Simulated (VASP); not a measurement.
# Ni (Im-3m) in VASP: notebook, part 2 of 2

VASP 6.6.1. The steps go on from the part before.

## Step 5: Single point, PBEsol (volume scaled by 0.96)

The input, INCAR:

```
PREC     = Accurate       # precision mode
ENCUT    = 520            # plane-wave cutoff, eV
EDIFF    = 1E-6           # SCF threshold, eV
ISMEAR   = -1             # smearing method
SIGMA    = 0.1            # smearing width, eV
LREAL    = False          # projectors in reciprocal space
LASPH    = True           # aspherical terms in the spheres
NELM     = 100            # most SCF steps
ALGO     = Normal         # electronic algorithm
ISIF     = 2              # what is computed and relaxed
LWAVE    = False          # write WAVECAR
LCHARG   = False          # write CHGCAR
GGA      = PS             # functional
NBANDS   = 11             # bands
```

The input, KPOINTS:

```
regular mesh
0
Gamma
  18 18 18
```

The input, POSCAR:

```
Ni
1.0
   -1.3570791846      1.3570791846      1.3570791846
    1.3570791846     -1.3570791846      1.3570791846
    1.3570791846      1.3570791846     -1.3570791846
Ni
1
Direct
    0.0000000000      0.0000000000      0.0000000000
```

Potentials or basis: VASP PAW PBE potentials, release 64 (Ni).

Command:

```bash
$ cat potpaw_PBE.64/Ni/POTCAR > POTCAR
$ mpirun -np 1 vasp_std > vasp.out
```

OUTCAR:

```text
PREC = Accurate
   ENCUT = 520
   EDIFF = 1E-6
   ISMEAR = -1
   LREAL = False
   LASPH = True
   NELM = 100
   ISIF = 2
   GGA = PS

 ion  position               nearest neighbor table
   1  0.000  0.000  0.000-

  LATTYP: Found a body centered cubic cell.
 ALAT       =     2.7141583692

  Lattice vectors:

 A1 = (  -1.3570791846,   1.3570791846,   1.3570791846)
 A2 = (   1.3570791846,  -1.3570791846,   1.3570791846)
 A3 = (   1.3570791846,   1.3570791846,  -1.3570791846)

Analysis of symmetry for initial positions (statically):
=====================================================================
 Subroutine PRICEL returns:
 Original cell was already a primitive cell.

 Routine SETGRP: Setting up the symmetry group for a
 body centered cubic supercell.

 Subroutine GETGRP returns: Found 48 space group operations
 (whereof 48 operations were pure point group operations)
 out of a pool of 48 trial point group operations.

The static configuration has the point symmetry O_h .

[... 155 lines left out ...]

  energy without entropy =       -5.98451227  energy(sigma->0) =       -6.01494737

 E-fermi :  10.2548     XC(G=0): -13.9419

 val. band max:       10.2532632620   @ k =  -0.3889   0.3889   0.1667
 cond. band min:      10.2661669920   @ k =  -0.4444  -0.4444   0.3333
 fundamental gap:      0.0129037300
 Fermi energy:        10.2547519686

 k-point     1 :       0.0000    0.0000    0.0000
  band No.  band energies     occupation
      1       0.7726      2.00000
      2       8.0966      2.00000
      3       8.0966      2.00000
      4       8.0966      2.00000
      5       9.6179      1.99658
      6       9.6179      1.99658
      7      37.5850      0.00000
      8      37.5850      0.00000
      9      37.5850      0.00000
     10      43.0908      0.00000
     11      43.0908      0.00000
[... 309 lines left out ...]
 k-point    24 :       0.3889    0.1111    0.0000
  band No.  band energies     occupation
      1       5.5768      2.00000
      2       7.0836      2.00000
      3       8.6928      2.00000
      4       9.5292      1.99859
      5      10.0225      1.82144
      6      11.8822      0.00000
      7      18.5299      0.00000
      8      27.4951      0.00000
      9      31.0629      0.00000
     10      37.1261      0.00000
     11      42.3135      0.00000

 [... further k-points ...]
[... 5 lines left out ...]
  --------------------------------------------------------------------------------------
  -------------------------------------------------------------------------------------
  Total        0.6263333      0.6263333      0.6263333      0.0000000      0.0000000     -0.0000000
  in kB      100.3784652    100.3784652    100.3784652      0.0000000      0.0000000     -0.0000000
  external PRESSURE =     100.3784652 kB  Pullay stress =       0.0000000 kB

 VOLUME and BASIS-vectors are now :
 -----------------------------------------------------------------------------
  energy-cutoff  :      520.00
  volume of cell :       10.00
      direct lattice vectors                 reciprocal lattice vectors
    -1.357079185  1.357079185  1.357079185     0.000000000  0.368438339  0.368438339
     1.357079185 -1.357079185  1.357079185     0.368438339  0.000000000  0.368438339
     1.357079185  1.357079185 -1.357079185     0.368438339  0.368438339  0.000000000

 POSITION                                       TOTAL-FORCE (eV/Angst)
 -----------------------------------------------------------------------------------
      0.00000      0.00000      0.00000         0.000000     -0.000000      0.000000
 -----------------------------------------------------------------------------------
    total drift:                                0.000000      0.000000      0.000000

  FREE ENERGIE OF THE ION-ELECTRON SYSTEM (eV)
  ---------------------------------------------------
  free  energy   TOTEN  =        -6.0453824630 eV

  energy  without entropy=       -5.9845122699  energy(sigma->0) =       -6.01494737
```

Run time: 7.6 s. Hardware: 1 thread of Intel Xeon 6975P-C (Granite Rapids), shared host; peak memory 0.13 GiB.

Results:

- Free energy: -6.0454 eV
- Pressure: 10.0 GPa
- Band gap on the k mesh: zero (band 5 reaches 10.69 eV, above the bottom of band 6 at 9.55 eV)

Caveat: the PAW data sets were made with another functional, which shifts forces and pressure a little; the run has no spin polarisation.

## Step 6: Single point, PBEsol

Edit INCAR of step 5 so:

```diff
@@ -7,3 +7,3 @@
 LASPH    = True           # aspherical terms in the spheres
-NELM     = 100            # most SCF steps
+NELM     = 80             # most SCF steps
 ALGO     = Normal         # electronic algorithm
@@ -11,4 +11,6 @@
 LWAVE    = False          # write WAVECAR
-LCHARG   = False          # write CHGCAR
+LCHARG   = True           # write CHGCAR
 GGA      = PS             # functional
+LELF     = True           # ELF
+LVHAR    = True         
 NBANDS   = 11             # bands
```

KPOINTS is that of step 5.

The input, POSCAR:

```
Ni
1.0
   -1.3756716208      1.3756716208      1.3756716208
    1.3756716208     -1.3756716208      1.3756716208
    1.3756716208      1.3756716208     -1.3756716208
Ni
1
Direct
    0.0000000000      0.0000000000      0.0000000000
```

Potentials or basis: VASP PAW PBE potentials, release 64 (Ni).

Command:

```bash
$ cat potpaw_PBE.64/Ni/POTCAR > POTCAR
$ mpirun -np 1 vasp_std > vasp.out
```

It took 7.7 s on 1 thread of Intel Xeon 6975P-C (Granite Rapids), shared host; peak memory 0.14 GiB.

Results (log left out):

```yaml
Free_energy: -6.0577 eV
Pressure: -0.1 GPa
Band_gap_on_the_k_mesh: zero (band 5 reaches 10.04 eV, above the bottom of band 6 at 8.97 eV)
```

Levels at points of the mesh, in eV from the Fermi level:
```tsv
k point	band 2	band 3	band 4	band 5	band 6	band 7	band 8	band 9
(0.00, 0.00, 0.00)	-2.04	-2.04	-2.04	-0.60	-0.60	26.91	26.91	26.91
(0.50, 0.00, 0.00)	-3.05	-0.65	-0.43	0.22	0.41	7.02	19.51	20.74
(0.50, 0.50, 0.50)	-4.22	0.17	0.17	0.17	10.07	10.07	10.07	16.21
```

Caveat: the PAW data sets were made with another functional, which shifts forces and pressure a little; the run has no spin polarisation.

## Step 7: Overview

```csv
cell,k mesh,gap on the mesh (eV),pressure (GPa)
"a = 2.383 Å, angles 109.5°, 1 atom",16 × 16 × 16,none,0.0
"a = 2.283 Å, angles 109.5°, 1 atom",18 × 18 × 18,none,38.9
"a = 2.317 Å, angles 109.5°, 1 atom",18 × 18 × 18,none,22.8
"a = 2.351 Å, angles 109.5°, 1 atom",18 × 18 × 18,none,10.0
"a = 2.383 Å, angles 109.5°, 1 atom",18 × 18 × 18,none,-0.1
```

Alike in all rows: task single point; level PBEsol; potentials or basis VASP PAW PBE potentials, release 64 (Ni); no spin polarisation; cutoff (eV) 520; smearing fermi-dirac 0.1 eV.

Caveats: the PAW data sets were made with another functional, which shifts forces and pressure a little; the run has no spin polarisation.

Total energies depend on the potentials used, so only differences within one code and one set of settings carry meaning.
